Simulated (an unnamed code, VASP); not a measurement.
As2CO3 in VASP and in the unnamed code

```
CELL_PARAMETERS angstrom
3.33752 0.00000 0.00000
0.00000 3.33752 0.00000
0.00000 0.00000 7.31462
ATOMIC_POSITIONS crystal
As 0.00000 0.50000 0.73400
As 0.50000 0.00000 0.26600
C 0.00000 0.00000 0.00000
O 0.50000 0.50000 0.00000
O 0.00000 0.50000 0.38200
O 0.50000 0.00000 0.61800
```

Change from the starting cell: species swapped into the Hf2CuSb3 type (P-4m2, No. 115).

Alike in both runs: task relaxation of cell and atoms; functional PBE; k mesh 6 × 6 × 4; occupations gaussian, width 0.1 eV; no spin polarisation.

|  | VASP | unnamed code |
| --- | --- | --- |
| version | VASP 6.6.1 | unnamed code |
| potentials or method | VASP PAW PBE potentials, release 64 (As, C, O), cutoff 600 eV | scalar-relativistic, plane waves, PAW |
| valence electrons in the cell | 32 | 52 |

|  | VASP | unnamed code | unnamed code less VASP |
| --- | --- | --- | --- |
| relaxed volume (Å³/atom) | 10.43 | 10.44 | +0.017 |
| relaxed length of the cell vector where the two differ most in proportion (Å) | 6.683 | 6.666 | -0.0171 |

VASP's potentials hold 32 valence electrons a cell and the unnamed code's 52, so a difference there can come from the potentials and not from the codes.

Noted on VASP's run: the volume moved by over 15 %.

Time and hardware:

- unnamed code: 121 s of wall time on 1 thread of an Arm Neoverse N1, started by `dft run input.yaml --threads 1 --pin off --max-ram 2560MiB --backend cpu --events-out ev --progress --plain --runs-dir out`.

Each run was timed once on a shared host, so it is rough. The unnamed code's time covers its whole relaxation, of 10 steps. The unnamed code was a development build.
